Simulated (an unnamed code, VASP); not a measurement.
# One calculation of TeF, two programs

Contents of INCAR:

```
PREC = Accurate
ENCUT = 600
EDIFF = 1E-7
ISMEAR = 0
SIGMA = 0.1
LREAL = False
LASPH = True
NELM = 100
ALGO = Normal
ISIF = 3
LWAVE = False
LCHARG = False
GGA = PE
IBRION = 2
NSW = 90
EDIFFG = -0.04
```

KPOINTS

```
Automatic mesh
0
Gamma
  6 6 6
```

Contents of POSCAR:

```
TeF
1.0
    3.4576068200      0.0000000000      0.0000000000
    0.0000000000      3.4576068200      0.0000000000
    0.0000000000      0.0000000000      3.4576068200
Te F
1 1
Direct
    0.5000000000      0.5000000000      0.5000000000
    0.0000000000      0.0000000000      0.0000000000
```

Input for the unnamed code:

```yaml
crystal:
  lattice:
    - [3.45760682, 0.0, 0.0]
    - [0.0, 3.45760682, 0.0]
    - [0.0, 0.0, 3.45760682]
  atoms:
    - { symbol: Te, position: [0.5, 0.5, 0.5] }
    - { symbol: F, position: [0.0, 0.0, 0.0] }
basis:
  ecutwfc: 420
kpoints:
  mp_grid: { grid: [6, 6, 6] }
hamiltonian:
  xc: pbe
scf:
  occupations: { method: gaussian, width: 0.1 }
  lower_state_search: "off"
output:
  forces: true
  stress: true
  eigenvalues: true
relax:
  adjacent_minimum: "off"
  f_tol: 0.04
  max_steps: 70
  cell: { stress_tol: 0.4 }
```

Change from the starting cell: species swapped into the ZnAu type (Pm-3m, No. 221).

Alike in both runs: task relaxation of cell and atoms; functional PBE; k mesh 6 × 6 × 6; occupations gaussian, width 0.1 eV; no spin polarisation.

|  | VASP | unnamed code |
| --- | --- | --- |
| version | VASP 6.6.1 | unnamed code |
| potentials or method | VASP PAW PBE potentials, release 64 (Te, F) | scalar-relativistic, plane waves, PAW |
| plane-wave cutoff (eV) | 600 | 420 |
| valence electrons in the cell | 13 | 23 |

```csv
,VASP,unnamed code,unnamed code less VASP
"gap on the k mesh at the Fermi level, each at its own relaxed structure (eV)",none,none,-
relaxed volume (Å³/atom),17.18,17.35,+0.178
relaxed length of the cell vector where the two differ most in proportion (Å),3.251,3.262,+0.0112
```

A gap of «none» marks a metal or a gap that the smearing closes. VASP's potentials hold 13 valence electrons a cell and the unnamed code's 23, so a difference there can come from the potentials and not from the codes.

Neither program's run includes spin-orbit coupling. Noted on VASP's run: the volume moved by over 15 %.

Cost of the runs:

- unnamed code: 5.6 s of wall time on 1 thread of an Arm Neoverse V2, started by `dft run input.yaml --threads 1 --pin off --max-ram 2560MiB --backend cpu --events-out ev --progress --plain --runs-dir out`.

Each run was timed once on a host shared with other jobs, which can slow it. The unnamed code's time covers its whole relaxation, of 7 steps. The unnamed code was a development build. These times show the scale of the cost.
